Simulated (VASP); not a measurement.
Input of a VASP 6.6.1 run:

Contents of INCAR:

```
ALGO = Normal ; EDIFF = 1E-7
ENCUT = 520 ; GGA = PE
ISIF = 2 ; ISMEAR = 0
LASPH = True ; LCHARG = True
LELF = True ; LREAL = False
LVHAR = True ; LWAVE = False
NBANDS = 23 ; NELM = 100
PREC = Accurate ; SIGMA = 0.1
```

KPOINTS

```
k-points
0
Gamma
  12 12 8
```

File POSCAR:

```
CaHfAs2
1.0
    3.9214514892     -0.0000000289      0.0000000000
   -1.9607257196      3.3960766238      0.0000000000
    0.0000000000      0.0000000000      7.0773760000
Ca Hf As
1 1 2
Direct
    0.0000000000      0.0000000000      0.0000000000
    0.0000000000      0.0000000000      0.5000000000
    0.3333333333      0.6666666667      0.7219270000
    0.6666666667      0.3333333333      0.2780730000
```

Potentials or basis: VASP PAW PBE potentials, release 64 (Ca_sv, Hf_pv, As).

Command:

```console
$ cat potpaw_PBE.64/Ca_sv/POTCAR potpaw_PBE.64/Hf_pv/POTCAR potpaw_PBE.64/As/POTCAR > POTCAR
$ mpirun -np 1 vasp_std > vasp.out
```

Q: Estimate the pressure.

A: 0.0 GPa.

Q: Predict the band gap on the k mesh.

A: Zero (bands 15 and 16 overlap by 0.92 eV).

Q: Predict the largest force.

A: 0.037 eV/Å.

Forces in eV/Å, atoms in the order of the input:
```
Ca   0.000  0.000  0.000
Hf   0.000  0.000  0.000
As   0.000  0.000 -0.037
As   0.000  0.000  0.037
```

Caveat: spin-orbit coupling is left out, which moves the levels of the heavy elements.

Time and hardware: the PBE single point behind this (4 atoms in its input) needed 2.5 min of wall time on one MPI rank of Intel Xeon 6975P-C (Granite Rapids). The host was shared with other jobs.
